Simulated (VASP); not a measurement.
Here is a VASP 6.6.1 calculation.

INCAR

```
PREC     = Accurate       # precision mode
ENCUT    = 520            # plane-wave cutoff, eV
EDIFF    = 1E-6           # SCF threshold, eV
ISMEAR   = 0              # smearing method
SIGMA    = 0.05           # smearing width, eV
LREAL    = False          # projectors in reciprocal space
LASPH    = True           # aspherical terms in the spheres
NELM     = 100            # most SCF steps
ALGO     = Normal         # electronic algorithm
ISIF     = 2              # what is computed and relaxed
LWAVE    = False          # write WAVECAR
LCHARG   = False          # write CHGCAR
GGA      = PE             # functional
IBRION   = 2              # ionic algorithm
NSW      = 50             # ionic steps
EDIFFG   = -0.01          # ionic threshold
```

Contents of KPOINTS:

```
regular mesh
0
Gamma
  9 9 6
```

Contents of POSCAR:

```
AlN
1.0
    3.1298889828      0.0000000000     -0.4694833474
   -1.5649444914      2.7105633702      0.2347416737
   -0.7525434444      0.0000000000      5.0169562961
Al N
2 2
Direct
    0.3333333333      0.6666666667      0.0017290859
    0.6666666667      0.3333333333      0.5017290859
    0.3333333333      0.6666666667      0.3832709141
    0.6666666667      0.3333333333      0.8832709141
```

Potentials or basis: VASP PAW PBE potentials, release 64 (Al, N).

Launch:

```console
$ cat potpaw_PBE.64/Al/POTCAR potpaw_PBE.64/N/POTCAR > POTCAR
$ mpirun -np 1 vasp_std > vasp.out
```

(1) What does it give for the energy gained by relaxing?

(2) Estimate the band gap on the k mesh.

## Answers

(1) 60.6 meV/atom.

(2) 2.42 eV.

Caveat: the cell differs from its parent crystal (engineering shear strain xz -0.3000, normal strain along z +0.0000).

The PBE relaxation behind this (4 atoms in its input) took 1.7 min of wall time on one MPI rank of Intel Xeon 6975P-C (Granite Rapids). The host was shared, so the time is rough.
